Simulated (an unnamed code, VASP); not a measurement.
**SiO2 in VASP and in the unnamed code**

INCAR

```
ALGO = Normal
EDIFF = 1E-6
ENCUT = 600
GGA = CA
GGA_COMPAT = F
ISIF = 2
ISMEAR = 0
LASPH = T
LCHARG = F
LREAL = F
LWAVE = F
NBANDS = 44
NELM = 120
PREC = Accurate
SIGMA = 0.05
```

The input KPOINTS:

```
k-points
0
Gamma
  4 4 4
```

Contents of POSCAR:

```
SiO2
1.0
    4.9508173212      0.0000000000      0.0000000000
    0.0000000000      4.9508173212      0.0000000000
    0.0000000000      0.0000000000      6.8831953470
Si O
4 8
Direct
    0.3024602617      0.3023472258     -0.0013753825
    0.1953238943      0.8023472258      0.2486246175
    0.6953238943      0.6952108584      0.4986246175
    0.8024602617      0.1952108584      0.7486246175
    0.2365354014      0.1105112150      0.1811850520
    0.3871599051      0.7364223655      0.4311850520
    0.7612487546      0.8870468692      0.6811850520
    0.6239193148      0.2757872131      0.9476896422
    0.7365354014      0.3870468692      0.5660641830
    0.8871599051      0.7611357187      0.3160641830
    0.2612487546      0.6105112150      0.0660641830
    0.1106242509      0.2364223655      0.8160641830
```

Input for the unnamed code:

```yaml
crystal:
  lattice:
    - [4.9508173212, 0.0, 0.0]
    - [0.0, 4.9508173212, 0.0]
    - [0.0, 0.0, 6.883195347]
  atoms:
    - { symbol: Si, position: [0.3024602617, 0.3023472258, -0.0013753825] }
    - { symbol: Si, position: [0.1953238943, 0.8023472258, 0.2486246175] }
    - { symbol: Si, position: [0.6953238943, 0.6952108584, 0.4986246175] }
    - { symbol: Si, position: [0.8024602617, 0.1952108584, 0.7486246175] }
    - { symbol: O, position: [0.2365354014, 0.110511215, 0.181185052] }
    - { symbol: O, position: [0.3871599051, 0.7364223655, 0.431185052] }
    - { symbol: O, position: [0.7612487546, 0.8870468692, 0.681185052] }
    - { symbol: O, position: [0.6239193148, 0.2757872131, 0.9476896422] }
    - { symbol: O, position: [0.7365354014, 0.3870468692, 0.566064183] }
    - { symbol: O, position: [0.8871599051, 0.7611357187, 0.316064183] }
    - { symbol: O, position: [0.2612487546, 0.610511215, 0.066064183] }
    - { symbol: O, position: [0.1106242509, 0.2364223655, 0.816064183] }
basis:
  ecutwfc: 420
kpoints:
  mp_grid: { grid: [4, 4, 4] }
hamiltonian:
  xc: lda
scf:
  occupations: { method: gaussian, width: 0.05 }
output:
  forces: true
  stress: true
  eigenvalues: true
```

Change from the starting cell: atom 8 moved 0.15 Å.

Alike in both runs: task single point; functional LDA; k mesh 4 × 4 × 4; occupations gaussian, width 0.05 eV; no spin polarisation.

|  | VASP | unnamed code |
| --- | --- | --- |
| version | VASP 6.6.1 | unnamed code |
| potentials or method | VASP PAW LDA potentials, release 64 (Si, O) | scalar-relativistic, plane waves, PAW |
| plane-wave cutoff (eV) | 600 | 420 |
| valence electrons in the cell | 64 | 64 |

VASP gave:

| Item | Value |
| --- | --- |
| gap on the k mesh at the Fermi level (eV) | 5.45 |
| least direct gap on the mesh (eV) | 5.45 |
| pressure (GPa) | -1.1 |
| traceless stress, the component that is largest in VASP (GPa) | 1.21 |
| rms of the force components (eV/Å) | 0.448 |

Which values does the unnamed code return?

gap on the k mesh at the Fermi level (eV): 5.45; least direct gap on the mesh (eV): 5.45; pressure (GPa): -1.5; traceless stress, the component that is largest in VASP (GPa): 1.19; rms of the force components (eV/Å): 0.448.

LDA's correlation is that of Perdew and Zunger in VASP and of Perdew and Wang (1992) in the unnamed code. Atom by atom the forces differ by 0.014 eV/Å (rms over components).

How long it took:

- unnamed code: 13 s of wall time on 2 threads of an Arm Neoverse V2, started by `dft run input.yaml --threads 2 --pin off --max-ram 5120MiB --backend cpu --events-out ev --progress --plain --runs-dir out`.

Each time is that of a single run on a shared host, so it is rough. A run may also have computed things that aren't shown. The unnamed code was a development build.
